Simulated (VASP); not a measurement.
A run of VASP 6.6.1 is set up as follows.

The input INCAR:

```
SYSTEM = O
  PREC = Accurate
  ENCUT = 600
  EDIFF = 1E-6
  ISMEAR = 0
  SIGMA = 0.15
  LREAL = .FALSE.
  LASPH = .TRUE.
  NELM = 120
  ALGO = Normal
  ISIF = 2
  LWAVE = .FALSE.
  LCHARG = .TRUE.
  GGA = PS
  LELF = .TRUE.
  LVHAR = .TRUE.
  NBANDS = 13
  GGA_COMPAT = .FALSE.
```

Contents of KPOINTS:

```
Automatic mesh
0
G
  20 20 20
  0 0 0
```

File POSCAR:

```
O
1.0
    0.0000000000      1.6761490266      4.5212885629
    1.6818956952      0.0000000000      4.5212885629
    1.6818956952      1.6761490266      0.0000000000
O
2
Direct
    0.0837545105      0.0837545105      0.9162454895
    0.9162454895      0.9162454895      0.0837545105
```

Potentials or basis: VASP PAW PBE potentials, release 64 (O).

Run with:

```bash
$ cat potpaw_PBE.64/O/POTCAR > POTCAR
$ mpirun -np 1 vasp_std > vasp.out
```

Q: Estimate the largest force.

A: 8.316 eV/Å.

Q: Estimate the pressure.

A: -27.0 GPa.

Q: Estimate the band gap on the k mesh.

A: Zero (bands 6 and 7 overlap by 2.65 eV).

Forces on the atoms (eV/Å):
```
O    0.000  0.000 -8.316
O    0.000  0.000  8.316
```

Caveat: the cell differs from its parent crystal (atoms shifted along a free coordinate); the stress differs along the axes, from -80 to -1 GPa; this functional lacks dispersion, which holds the molecules together, so the pressure and a relaxed volume are unreliable; the PAW data sets were made with another functional, which shifts forces and pressure a little.

Cost: the PBEsol single point behind this (2 atoms in its input) took 13 min of wall time on one MPI rank of virtual AMD Turin. The host was shared with other jobs.
